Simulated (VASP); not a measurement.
# EuS (Fm-3m) in VASP: further runs

Runs on EuS. Level: PBEsol+U. Tasks: single point.

Program: VASP 6.6.1. These are calculated values, not measurements. Logs are shortened: lines on timing, memory, paths and dates and some standing lists are left out, and cuts for length are marked.

### Step 1. The cell of the first run

The structure is cubic, space group Fm-3m (No. 225). The conventional cell has a = 5.957 Å, b = 5.957 Å, c = 5.957 Å, α = 90.00°, β = 90.00°, γ = 90.00°. Within 3.9 Å of Eu (site symmetry m-3m) lie 6 S at 2.98 Å. S (site symmetry m-3m) has 6 Eu at 2.98 Å within 3.9 Å.

### Step 2. Single point, PBEsol+U, collinear spin, ferromagnetic start

POSCAR

```
EuS
1.0
    0.0000000000      2.9785000000      2.9785000000
    2.9785000000      0.0000000000      2.9785000000
    2.9785000000      2.9785000000      0.0000000000
Eu S
1 1
Direct
    0.0000000000      0.0000000000      0.0000000000
    0.5000000000      0.5000000000      0.5000000000
```

INCAR.step1

```
  PREC = Accurate
  ENCUT = 520
  EDIFF = 1E-6
  ISMEAR = -1
  SIGMA = 0.05
  LREAL = False
  LASPH = True
  NELM = 200
  ALGO = Normal
  ISIF = 2
  LWAVE = False
  LCHARG = True
  ISPIN = 2
  MAGMOM = 7 0
  LMAXMIX = 6
  LDAU = True
  LDAUTYPE = 2
  LDAUL = 3 -1
  LDAUU = 2 0
  LDAUJ = 0 0
  LDAUPRINT = 1
  GGA = PS
  NBANDS = 22
  GGA_COMPAT = False
  NEDOS = 2001
  LORBIT = 11
```

KPOINTS.step1

```
regular mesh
0
Gamma
  8 8 8
```

INCAR.step2

```
  PREC = Accurate
  ENCUT = 520
  EDIFF = 1E-6
  ISMEAR = -5
  SIGMA = 0.05
  LREAL = False
  LASPH = True
  NELM = 200
  ALGO = Normal
  ISIF = 2
  LWAVE = False
  LCHARG = False
  ISPIN = 2
  MAGMOM = 7 0
  LORBIT = 11
  LMAXMIX = 6
  LDAU = True
  LDAUTYPE = 2
  LDAUL = 3 -1
  LDAUU = 2 0
  LDAUJ = 0 0
  LDAUPRINT = 1
  GGA = PS
  NBANDS = 22
  NEDOS = 1001
  ICHARG = 11
  GGA_COMPAT = False
```

KPOINTS.step2

```
regular mesh
0
Gamma
  12 12 12
```

Potentials or basis: VASP PAW PBE potentials, release 64 (Eu, S).

Launch:

```
$ cat potpaw_PBE.64/Eu/POTCAR potpaw_PBE.64/S/POTCAR > POTCAR
$ cp INCAR.step1 INCAR
$ cp KPOINTS.step1 KPOINTS
$ mpirun -np 1 vasp_std > vasp.out
$ cp INCAR.step2 INCAR
$ cp KPOINTS.step2 KPOINTS
$ mpirun -np 1 vasp_std > vasp.out
```

OUTCAR:

```text
PREC = Accurate
   ENCUT = 520
   EDIFF = 1E-6
   ISMEAR = -5
   LREAL = False
   LASPH = True
   NELM = 200
   ISIF = 2
   ISPIN = 2
   LORBIT = 11
   GGA = PS
   ICHARG = 11

 ion  position               nearest neighbor table
   1  0.000  0.000  0.000-   2 2.98   2 2.98   2 2.98   2 2.98   2 2.98   2 2.98
   2  0.500  0.500  0.500-   1 2.98   1 2.98   1 2.98   1 2.98   1 2.98   1 2.98

  LATTYP: Found a face centered cubic cell.
 ALAT       =     5.9570000000

  Lattice vectors:

 A1 = (   0.0000000000,   2.9785000000,   2.9785000000)
 A2 = (   2.9785000000,   0.0000000000,   2.9785000000)
 A3 = (   2.9785000000,   2.9785000000,   0.0000000000)

Analysis of symmetry for initial positions (statically):
=====================================================================
 Subroutine PRICEL returns:
 Original cell was already a primitive cell.

 Routine SETGRP: Setting up the symmetry group for a
 face centered cubic supercell.

 Subroutine GETGRP returns: Found 48 space group operations
 (whereof 48 operations were pure point group operations)
 out of a pool of 48 trial point group operations.

The static configuration has the point symmetry O_h .

Analysis of symmetry for dynamics (positions and initial velocities):
=====================================================================
 Subroutine PRICEL returns:
 Original cell was already a primitive cell.

 Routine SETGRP: Setting up the symmetry group for a
 face centered cubic supercell.

 Subroutine GETGRP returns: Found 48 space group operations
 (whereof 48 operations were pure point group operations)
 out of a pool of 48 trial point group operations.

The dynamic configuration has the point symmetry O_h .

Analysis of structural, dynamic, and magnetic symmetry:
=====================================================================
 Subroutine PRICEL returns:
 Original cell was already a primitive cell.

 Routine SETGRP: Setting up the symmetry group for a
 face centered cubic supercell.

 Subroutine GETGRP returns: Found 48 space group operations
 (whereof 48 operations were pure point group operations)
 out of a pool of 48 trial point group operations.

The overall configuration has the point symmetry O_h .

 Subroutine INISYM returns: Found 48 space group operations
 (whereof 48 operations are pure point group operations),
 and found     1 'primitive' translations

----------------------------------------------------------------------------------------

                                     Primitive cell

  volume of cell :      52.8473

  direct lattice vectors                    reciprocal lattice vectors
     0.000000000  2.978500000  2.978500000    -0.167869733  0.167869733  0.167869733
     2.978500000  0.000000000  2.978500000     0.167869733 -0.167869733  0.167869733
     2.978500000  2.978500000  0.000000000     0.167869733  0.167869733 -0.167869733

  length of vectors
     4.212235096  4.212235096  4.212235096     0.290758907  0.290758907  0.290758907

  position of ions in fractional coordinates (direct lattice)
     0.000000000  0.000000000  0.000000000
     0.500000000  0.500000000  0.500000000

  ion indices of the primitive-cell ions
   primitive index   ion index
                 1           1
                 2           2

----------------------------------------------------------------------------------------

 KPOINTS: regular mesh

Automatic generation of k-mesh.
[... 75 lines left out ...]
   ISYM   =      2    0-nonsym 1-usesym 2-fastsym
   POTIM  = 0.5000    time-step for ionic-motion
   TEBEG  =    0.0;   TEEND  =   0.0 temperature during run
   PSTRESS=    0.0 pullay stress
   NELECT =      23.0000    total number of electrons
   NUPDOWN=      -1.0000    fix difference up-down
   EMIN   =  10.00;   EMAX   =-10.00  energy-range for DOS
   EFERMI =   0.00;   METHOD = LEGACY
   ISMEAR =    -5;   SIGMA  =   0.05  broadening in eV -4-tet -1-fermi 0-gaus
   EFERMI_NEDOS =   21; number of points for ismear=-14 and -15
   IALGO  =     38    algorithm
   IMIX   =      4    mixing-type and parameters
     AMIX     =   0.40;   BMIX     =  1.00
     AMIX_MAG =   1.60;   BMIX_MAG =  1.00
  volume/ion in A,a.u.               =      26.42       178.32
  Fermi-wavevector in a.u.,A,eV,Ry     =   1.240633  2.344456 20.941667  1.539169
  Thomas-Fermi vector in A             =   2.375065
   LORBIT       =     11    0 simple, 1 ext, 2 COOP (PROOUT), +10 PAW based schemes
 LDA+U is selected, type is set to LDAUTYPE =  2
   angular momentum for each species LDAUL =     3   -1
   U (eV)           for each species LDAUU =   2.0  0.0
   J (eV)           for each species LDAUJ =   0.0  0.0
   GGA     = PS    functional components
   LHFCALC =     F    Hartree Fock is set to
   AEXX    =    0.0000 exact exchange contribution
   IVDW    =     0    specifies the selected vdW correction
   LEPSILON=     F    determine dielectric tensor
   LRPA    =     F    only Hartree local field effects (RPA)
 spin polarized calculation
 Fermi weights with tetrahedron method with Bloechl corrections
  energy-cutoff  :      520.00
  volume of cell :       52.85
 maximum number of plane-waves:      1435

atom =   1  type =  1  l = 3

 onsite density matrix

spin component  1

  0.9559 -0.0000 -0.0063 -0.0000 -0.0000  0.0000 -0.0000
 -0.0000  0.9633 -0.0000  0.0000  0.0000  0.0000 -0.0000
 -0.0063 -0.0000  0.9592 -0.0000  0.0000 -0.0000 -0.0000
 -0.0000  0.0000 -0.0000  0.9510  0.0000  0.0000 -0.0000
 -0.0000  0.0000  0.0000  0.0000  0.9592  0.0000  0.0063
  0.0000  0.0000 -0.0000  0.0000  0.0000  0.9640  0.0000
 -0.0000 -0.0000 -0.0000 -0.0000  0.0063  0.0000  0.9559

spin component  2

  0.0025 -0.0000  0.0012 -0.0000  0.0000 -0.0000  0.0000
 -0.0000  0.0000  0.0000 -0.0000 -0.0000 -0.0000  0.0000
  0.0012  0.0000  0.0019  0.0000  0.0000  0.0000  0.0000
 -0.0000 -0.0000  0.0000  0.0034 -0.0000 -0.0000 -0.0000
  0.0000 -0.0000  0.0000 -0.0000  0.0019 -0.0000 -0.0012
 -0.0000 -0.0000  0.0000 -0.0000 -0.0000  0.0010 -0.0000
  0.0000  0.0000  0.0000 -0.0000 -0.0012 -0.0000  0.0025

 occupancies and eigenvectors

  o =  0.0000  v =  0.0000  0.0000  0.0000  0.0000  0.0000  0.0000  0.0000 -0.0000 -1.0000  0.0000 -0.0000  0.0000 -0.0000  0.0000      0.0000  0.0000  0.0000  0.0000  0.0000  0.0000  0.0000  0.0000  0.0000  0.0000  0.0000  0.0000  0.0000  0.0000
  o =  0.0010  v =  0.0000  0.0000  0.0000  0.0000  0.0000  0.0000  0.0000  0.0009 -0.0000 -0.0011 -0.0000 -0.7906 -0.0000 -0.6124      0.0000  0.0000  0.0000  0.0000  0.0000  0.0000  0.0000  0.0000  0.0000  0.0000  0.0000  0.0000  0.0000  0.0000
  o =  0.0010  v =  0.0000  0.0000  0.0000  0.0000  0.0000  0.0000  0.0000  0.6124 -0.0000 -0.7906  0.0000  0.0011  0.0000  0.0009      0.0000  0.0000  0.0000  0.0000  0.0000  0.0000  0.0000  0.0000  0.0000  0.0000  0.0000  0.0000  0.0000  0.0000
  o =  0.0010  v =  0.0000  0.0000  0.0000  0.0000  0.0000  0.0000  0.0000 -0.0000 -0.0000  0.0000  0.0000 -0.0000  1.0000 -0.0000      0.0000  0.0000  0.0000  0.0000  0.0000  0.0000  0.0000  0.0000  0.0000  0.0000  0.0000  0.0000  0.0000  0.0000
  o =  0.0034  v =  0.0000  0.0000  0.0000  0.0000  0.0000  0.0000  0.0000 -0.0000 -0.0000 -0.0000  1.0000  0.0000 -0.0000 -0.0000      0.0000  0.0000  0.0000  0.0000  0.0000  0.0000  0.0000  0.0000  0.0000  0.0000  0.0000  0.0000  0.0000  0.0000
  o =  0.0034  v =  0.0000  0.0000  0.0000  0.0000  0.0000  0.0000  0.0000 -0.0026  0.0000 -0.0020  0.0000 -0.6124  0.0000  0.7906      0.0000  0.0000  0.0000  0.0000  0.0000  0.0000  0.0000  0.0000  0.0000  0.0000  0.0000  0.0000  0.0000  0.0000
  o =  0.0034  v =  0.0000  0.0000  0.0000  0.0000  0.0000  0.0000  0.0000  0.7906 -0.0000  0.6124  0.0000 -0.0020 -0.0000  0.0026      0.0000  0.0000  0.0000  0.0000  0.0000  0.0000  0.0000  0.0000  0.0000  0.0000  0.0000  0.0000  0.0000  0.0000
  o =  0.9510  v = -0.0000  0.0000 -0.0000 -1.0000  0.0000  0.0000 -0.0000  0.0000  0.0000  0.0000  0.0000  0.0000  0.0000  0.0000      0.0000  0.0000  0.0000  0.0000  0.0000  0.0000  0.0000  0.0000  0.0000  0.0000  0.0000  0.0000  0.0000  0.0000
  o =  0.9510  v = -0.2646  0.0000 -0.2049 -0.0000 -0.5771  0.0000  0.7450  0.0000  0.0000  0.0000  0.0000  0.0000  0.0000  0.0000      0.0000  0.0000  0.0000  0.0000  0.0000  0.0000  0.0000  0.0000  0.0000  0.0000  0.0000  0.0000  0.0000  0.0000
  o =  0.9510  v = -0.7450  0.0000 -0.5771  0.0000  0.2049 -0.0000 -0.2646  0.0000  0.0000  0.0000  0.0000  0.0000  0.0000  0.0000      0.0000  0.0000  0.0000  0.0000  0.0000  0.0000  0.0000  0.0000  0.0000  0.0000  0.0000  0.0000  0.0000  0.0000
  o =  0.9633  v =  0.0000  1.0000 -0.0000  0.0000  0.0000  0.0000  0.0000  0.0000  0.0000  0.0000  0.0000  0.0000  0.0000  0.0000      0.0000  0.0000  0.0000  0.0000  0.0000  0.0000  0.0000  0.0000  0.0000  0.0000  0.0000  0.0000  0.0000  0.0000
  o =  0.9640  v =  0.0039 -0.0000 -0.0051  0.0000  0.7906 -0.0000  0.6124  0.0000  0.0000  0.0000  0.0000  0.0000  0.0000  0.0000      0.0000  0.0000  0.0000  0.0000  0.0000  0.0000  0.0000  0.0000  0.0000  0.0000  0.0000  0.0000  0.0000  0.0000
  o =  0.9640  v = -0.6124  0.0000  0.7906  0.0000  0.0051 -0.0000  0.0039  0.0000  0.0000  0.0000  0.0000  0.0000  0.0000  0.0000      0.0000  0.0000  0.0000  0.0000  0.0000  0.0000  0.0000  0.0000  0.0000  0.0000  0.0000  0.0000  0.0000  0.0000
  o =  0.9640  v =  0.0000 -0.0000 -0.0000  0.0000  0.0000  1.0000  0.0000  0.0000  0.0000  0.0000  0.0000  0.0000  0.0000  0.0000      0.0000  0.0000  0.0000  0.0000  0.0000  0.0000  0.0000  0.0000  0.0000  0.0000  0.0000  0.0000  0.0000  0.0000

 number of electron      23.0000004 magnetization       6.9948672

 Free energy of the ion-electron system (eV)
  ---------------------------------------------------
  ext. energy  EPLUGINS =         0.00000000
  ---------------------------------------------------
  free energy    TOTEN  =       -20.14448142 eV

  energy without entropy =      -20.14448142  energy(sigma->0) =      -20.14448142

 E-fermi :   3.8673     XC(G=0):  -9.8053

 val. band max:        3.8787664698   @ k =   0.0833   0.0833   0.0000
 cond. band min:       3.8110534134   @ k =   0.3333   0.3333   0.0000
 fundamental gap:     -0.0677130564
 Fermi energy:         3.8673399675

 spin component 1

 k-point     1 :       0.0000    0.0000    0.0000
  band No.  band energies     occupation
      1     -37.0156      1.00000
      2     -15.7906      1.00000
      3     -15.7906      1.00000
      4     -15.7906      1.00000
      5      -9.2795      1.00000
      6       1.3581      1.00000
[... 1193 lines left out ...]
     21      11.5071      0.00000
     22      12.1908      0.00000

 [... further k-points ...]

------------------------ aborting loop because EDIFF is reached ----------------------------------------

  FORCE on cell =-STRESS in cart. coord.  units (eV):
  Direction    XX          YY          ZZ          XY          YZ          ZX
  --------------------------------------------------------------------------------------
  -------------------------------------------------------------------------------------
  Total       -1.3262690     -1.3262690     -1.3262690      0.0000000     -0.0000000     -0.0000000
  in kB      -40.2086423    -40.2086423    -40.2086423      0.0000000     -0.0000000     -0.0000000
  external PRESSURE =     -40.2086423 kB  Pullay stress =       0.0000000 kB

 VOLUME and BASIS-vectors are now :
 -----------------------------------------------------------------------------
  energy-cutoff  :      520.00
  volume of cell :       52.85
      direct lattice vectors                 reciprocal lattice vectors
     0.000000000  2.978500000  2.978500000    -0.167869733  0.167869733  0.167869733
     2.978500000  0.000000000  2.978500000     0.167869733 -0.167869733  0.167869733
     2.978500000  2.978500000  0.000000000     0.167869733  0.167869733 -0.167869733

 POSITION                                       TOTAL-FORCE (eV/Angst)
 -----------------------------------------------------------------------------------
      0.00000      0.00000      0.00000         0.000000     -0.000000      0.000000
      2.97850      2.97850      2.97850        -0.000000      0.000000     -0.000000
 -----------------------------------------------------------------------------------
    total drift:                                0.000000      0.000000     -0.000000

  FREE ENERGIE OF THE ION-ELECTRON SYSTEM (eV)
  ---------------------------------------------------
  free  energy   TOTEN  =       -20.1444814224 eV

  energy  without entropy=      -20.1444814224  energy(sigma->0) =      -20.14448142

 total charge

# of ion       s       p       d       f       tot
--------------------------------------------------
    1        2.024   5.736   0.284   6.719  14.763
    2        1.311   2.408   0.000   0.000   3.720
--------------------------------------------------
tot          3.335   8.145   0.284   6.719  18.483

 magnetization (x)

# of ion       s       p       d       f       tot
--------------------------------------------------
    1       -0.012  -0.103   0.075   6.694   6.654
    2       -0.007  -0.066   0.000   0.000  -0.073
--------------------------------------------------
tot         -0.019  -0.169   0.075   6.694   6.581
```

It took 5.3 min on 1 thread of Oxide Virtual Turin-like, shared host; peak memory 0.27 GiB.

What came out:

```
Net moment                                            : 6.99 μB per cell
Site moments                                          : Eu +6.65; S -0.07 μB
Valence electrons inside the program's atomic spheres : Eu 14.76; S 3.72
```

Eigenvalues of the final occupation matrices:
```tsv
site	spin	trace	eigenvalues
site 1 f	1	6.71	0.95 0.95 0.95 0.96 0.96 0.96 0.96
site 1 f	2	0.01	0.00 0.00 0.00 0.00 0.00 0.00 0.00
```

Caveat: the PAW data sets were made with another functional, which shifts forces and pressure a little; spin-orbit coupling is left out, which moves the levels of the heavy elements; a cell with one magnetic atom can't hold antiferromagnetic order, which such compounds often take. The state reached can hang on the start; a lower one may exist.

(Continued in part 2 of 2.)
